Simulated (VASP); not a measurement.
Set up this calculation in VASP 6.6.1, as the native input.

```yaml
Task: single point
Functional: PBE
Potentials_or_basis: VASP PAW PBE potentials, release 64 (Ga_d, N)
Cutoff: 520 eV
k_mesh: 12 × 12 × 6
Occupations: gaussian, width 0.05 eV
Spin: no spin polarisation
Dipole_correction: no
Further_INCAR_settings: ALGO = Normal; EDIFF = 1e-06; NBANDS = 26
```

The structure of GaN lies in POSCAR:

```
GaN
1.0
    3.1799996605      0.0000000000      0.0000000000
   -1.5899998303      2.7539604900      0.0000000000
    0.0000000000      0.0000000000      5.1660000000
Ga N
2 2
Direct
    0.3214881098      0.6666666667      0.0000000000
    0.6548214431      0.3333333333      0.5000000000
    0.3922956038      0.6666666667      0.3750000000
    0.7256289371      0.3333333333      0.8750000000
```

This cell differs from its parent crystal: mode 7 (547.4 1/cm) frozen in, largest displacement +0.188 Å.

These files were run (other wordings do the same):

INCAR

```
SYSTEM = GaN
PREC = Accurate
ENCUT = 520
EDIFF = 1E-6
ISMEAR = 0
SIGMA = 0.05
LREAL = .FALSE.
LASPH = .TRUE.
NELM = 60
ALGO = Normal
ISIF = 2
LWAVE = .FALSE.
LCHARG = .FALSE.
GGA = PE
NBANDS = 26
```

KPOINTS

```
Automatic mesh
0
G
  12 12 6
  0 0 0
```

Potentials or basis: VASP PAW PBE potentials, release 64 (Ga_d, N).

Run with:

```bash
$ cat potpaw_PBE.64/Ga_d/POTCAR potpaw_PBE.64/N/POTCAR > POTCAR
$ mpirun -np 1 vasp_std > vasp.out
```

Results of the run:

```json
{
 "Pressure": "12.6 GPa",
 "Largest force": "3.373 eV/Å",
 "Band gap on the k mesh": "1.74 eV, direct"
}
```

Caveat: the cell differs from its parent crystal (mode 7 (547.4 1/cm) frozen in, largest displacement +0.188 Å); forces of over 1 eV/Å act on the atoms, so gaps and moduli don't describe the material at rest.

It took 6.3 min on 1 thread of Intel Xeon 8259CL (shared host), peak memory 0.34 GiB.
